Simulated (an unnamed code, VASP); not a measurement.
SiGe4: VASP beside the unnamed code

```
Si Ge
1.0
     3.00604    0.00000    0.00000
    -1.50302    2.60330    0.00000
     0.00000    0.00000   23.59774
Si Ge
2 8
Direct
  0.33333 0.66667 0.80000
  0.33333 0.66667 0.20000
  0.33333 0.66667 0.60000
  0.33333 0.66667 0.00000
  0.33333 0.66667 0.40000
  0.66667 0.33333 0.70000
  0.66667 0.33333 0.90000
  0.66667 0.33333 0.10000
  0.66667 0.33333 0.30000
  0.66667 0.33333 0.50000
```

Alike in both runs: task single point; functional PBE; k mesh 6 × 6 × 1; occupations gaussian, width 0.1 eV; no spin polarisation.

```csv
,VASP,unnamed code
version,VASP 6.6.1,unnamed code
potentials or method,"VASP PAW PBE potentials, release 64 (Si, Ge_d)","scalar-relativistic, plane waves, PAW"
plane-wave cutoff (eV),520,420
valence electrons in the cell,120,120
```

|  | VASP | unnamed code | unnamed code less VASP |
| --- | --- | --- | --- |
| gap on the k mesh at the Fermi level (eV) | none | none | - |
| pressure (GPa) | 0.0 | 0.0 | -0.03 |
| traceless stress, the component that is largest in VASP (GPa) | -4.02 | -4.03 | -0.003 |
| rms of the force components (eV/Å) | 0.156 | 0.155 | -0.0010 |

Atom by atom the forces differ by 0.001 eV/Å (rms over components). A gap of «none» marks a metal or a gap that the smearing closes. The functional is the same, so the differences come from potentials, cutoffs and numerics.

The k mesh is coarse, so the values compare programs but aren't converged.

Cost of the runs:

|  | VASP | unnamed code |
| --- | --- | --- |
| wall time | not given | 7 s |
| run on | 1 core | 1 thread |
| processor | Intel Xeon Platinum 8488C (Sapphire Rapids) | Intel Xeon at 2.7 GHz |
| launch command | `mpirun -np 1 vasp_std > vasp.out` | `dft run input.yaml --threads 1 --pin off --max-ram 2560MiB --backend cpu --events-out ev --progress --plain --runs-dir out` |

Each time is that of a single run on a shared host, so it is rough. A time includes anything else that the run computed. The unnamed code was a development build. These times show the scale of the cost.
